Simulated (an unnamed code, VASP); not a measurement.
Cd in VASP and in the unnamed code

Contents of INCAR:

```
PREC = Accurate ; ENCUT = 520
EDIFF = 1E-7 ; ISMEAR = 0
SIGMA = 0.05 ; LREAL = F
LASPH = T ; NELM = 60
ALGO = Fast ; ISIF = 2
LWAVE = F ; LCHARG = T
GGA = PS ; LELF = T
LVHAR = T ; NBANDS = 12
```

KPOINTS

```
Automatic mesh
0
Gamma
  10 10 10
```

File POSCAR:

```
Cd
1.0
   -1.7843220000      1.7843220000      1.7843220000
    1.7843220000     -1.7843220000      1.7843220000
    1.7843220000      1.7843220000     -1.7843220000
Cd
1
Direct
    0.0000000000      0.0000000000      0.0000000000
```

Contents of input.yaml:

```yaml
crystal:
  lattice:
    - [-1.784322, 1.784322, 1.784322]
    - [1.784322, -1.784322, 1.784322]
    - [1.784322, 1.784322, -1.784322]
  atoms:
    - { symbol: Cd, position: [0.0, 0.0, 0.0] }
hamiltonian:
  xc: pbesol
  pseudopotentials: { kind: paw }
kpoints:
  mp_grid: { grid: [10, 10, 10] }
scf:
  occupations: { method: gaussian, width: 0.05 }
output:
  forces: true
  stress: true
  eigenvalues: true
  write_density: true
  write_potential: true
  elf: true
  volumetric_format: npy
```

Alike in both runs: task single point; functional PBEsol; k mesh 10 × 10 × 10; occupations gaussian, width 0.05 eV; no spin polarisation.

|  | VASP | unnamed code |
| --- | --- | --- |
| version | VASP 6.6.1 | unnamed code |
| potentials or method | VASP PAW PBE potentials, release 64 (Cd) | unnamed-code PAW |
| plane-wave cutoff (eV) | 520 | 420 |
| valence electrons in the cell | 12 | 20 |

The unnamed code gave:

```
gap on the k mesh at the Fermi level (eV) : none
pressure (GPa)                            : -2.8
```

**Question.** What did VASP give for the same quantities?

**Answer.** gap on the k mesh at the Fermi level (eV): none; pressure (GPa): -2.5.

VASP's potentials were made for PBE, not for PBEsol. A gap of «none» marks a metal or a gap that the smearing closes. VASP's potentials hold 12 valence electrons a cell and the unnamed code's 20, so a difference there can come from the potentials and not from the codes.

Time and hardware:

|  | VASP | unnamed code |
| --- | --- | --- |
| wall time | not given | 1.5 s |
| run on | 1 core | 1 thread |
| processor | Intel Xeon Platinum 8259CL (Skylake/Cascade Lake) | Intel Xeon at 2.3 GHz |
| launch command | `mpirun -np 1 vasp_std > vasp.out` | `dft run input.yaml --threads 1 --pin off --max-ram 3584MiB --backend cpu --events-out ev --progress --plain --runs-dir out` |

Each time is that of a single run on a shared host, so it is rough. A run may also have computed things that aren't shown. The unnamed code was a development build.
